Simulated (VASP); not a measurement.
Si7SnO15 (a cell with a defect), 23 atoms in the cell. The cell holds a defect, 23 atoms: a = 8.726 Å, b = 8.726 Å, c = 7.186 Å, α = 65.69°, β = 65.69°, γ = 48.63°. 

- Program: VASP 6.6.1
- Task: single point
- Functional: LDA
- Potentials or basis: VASP PAW LDA potentials, release 64 (Si, Sn_d, O)
- Cutoff: 520 eV
- k mesh: 1 × 1 × 1, shifted
- Occupations: fermi-dirac, width 0.01 eV
- Spin: no spin polarisation
- Dipole correction: no
- Further INCAR settings: ALGO = Normal; EDIFF = 1e-06; NBANDS = 83

Potentials or basis: VASP PAW LDA potentials, release 64 (Si, Sn_d, O).

The run is started by

```console
$ cat potpaw_LDA.64/Si/POTCAR potpaw_LDA.64/Sn_d/POTCAR potpaw_LDA.64/O/POTCAR > POTCAR
$ mpirun -np 1 vasp_std > vasp.out
```

Hardware: 1 thread of Intel Xeon 8481C, on a shared host.

Question: How long does it take, and how much memory?

Answer: Wall time 4.4 min on 1 thread of Intel Xeon 8481C, with other jobs on the host, peak memory 0.47 GiB. Counts: scf iterations 16, k points 4.
